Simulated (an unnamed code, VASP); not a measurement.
One calculation of Ga2O3, two programs

```
Ga O
1.0
     3.03933    1.75476    3.74363
    -3.03933    1.75476    3.74363
     0.00000   -3.50952    3.74363
Ga O
2 3
Direct
  0.32950 0.32950 0.32950
  0.67050 0.67050 0.67050
  0.50000 0.50000 0.00000
  0.00000 0.50000 0.50000
  0.50000 0.00000 0.50000
```

Alike in both runs: task relaxation of cell and atoms; functional PBE; k mesh 6 × 6 × 6; occupations gaussian, width 0.02 eV; no spin polarisation.

```csv
,VASP,unnamed code
version,VASP 6.6.1,unnamed code
potentials or method,"VASP PAW PBE potentials, release 64 (Ga_d, O)","scalar-relativistic, plane waves, PAW"
plane-wave cutoff (eV),600,420
valence electrons in the cell,44,44
```

```tsv
	VASP	unnamed code	unnamed code less VASP
gap on the k mesh at the Fermi level, each at its own relaxed structure (eV)	1.88	2.01	+0.126
relaxed volume (Å³/atom)	23.93	26.32	+2.398
relaxed length of the cell vector where the two differ most in proportion (Å)	5.130	5.407	+0.2765
```

One of these differences is far larger than is usual between the two programs; its cause wasn't traced. The unnamed code's warnings: xc potential rough in thin density.

Time and hardware:

|  | VASP | unnamed code |
| --- | --- | --- |
| wall time | not given | 159 s |
| run on | 1 core | 1 thread |
| processor | Intel Xeon 8259CL | Intel Xeon Platinum 8259CL (Skylake/Cascade Lake) |
| launch command | `mpirun -np 1 vasp_std > vasp.out` | `dft run input.yaml --threads 1 --pin off --max-ram 2560MiB --backend cpu --events-out ev --progress --plain --runs-dir out` |

Each time is that of a single run on a shared host, so it is rough. The unnamed code's time covers its whole relaxation, of 23 steps. The unnamed code was a development build.
